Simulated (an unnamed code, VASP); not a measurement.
Rh: VASP beside the unnamed code

```
Rh
1.0
     2.71122    0.00000    0.00000
    -1.35561    2.34799    0.00000
     0.00000    0.00000   15.47711
Rh
7
Direct
  0.00000 0.00000 0.99961
  0.33333 0.66667 0.14231
  0.00000 0.00000 0.28646
  0.33333 0.66667 0.42857
  0.66667 0.33333 0.57068
  0.33333 0.66667 0.71483
  0.66667 0.33333 0.85753
```

Alike in both runs: functional PBE; k mesh 18 × 18 × 3; occupations gaussian, width 0.1 eV; no spin polarisation.

The unnamed code relaxed the structure, and its values are those at the end. VASP's run is a single point on that final structure, the one shown.

|  | VASP | unnamed code |
| --- | --- | --- |
| version | VASP 6.6.1 | unnamed code |
| potentials or method | VASP PAW PBE potentials, release 64 (Rh_pv) | scalar-relativistic, plane waves, PAW |
| plane-wave cutoff (eV) | 520 | 420 |
| valence electrons in the cell | 105 | 119 |

|  | VASP | unnamed code | unnamed code less VASP |
| --- | --- | --- | --- |
| gap on the k mesh at the Fermi level (eV) | none | none | - |
| pressure (GPa) | 0.0 | 0.0 | -0.08 |

A gap of «none» marks a metal or a gap that the smearing closes. VASP's potentials hold 105 valence electrons a cell and the unnamed code's 119, so a difference there can come from the potentials and not from the codes.

Time and hardware:

|  | VASP | unnamed code |
| --- | --- | --- |
| wall time | not given | 6.3 min |
| run on | 1 core | 1 thread |
| processor | virtual AMD Turin | Intel Xeon at 2.5 GHz (Skylake/Cascade Lake) |
| launch command | `mpirun -np 1 vasp_std > vasp.out` | `dft run input.yaml --threads 1 --pin off --max-ram 2560MiB --backend cpu --events-out ev --progress --plain --runs-dir out` |

Each time is that of a single run on a shared host, so it is rough. The unnamed code's time covers its whole relaxation, of 5 steps. The unnamed code was a development build.
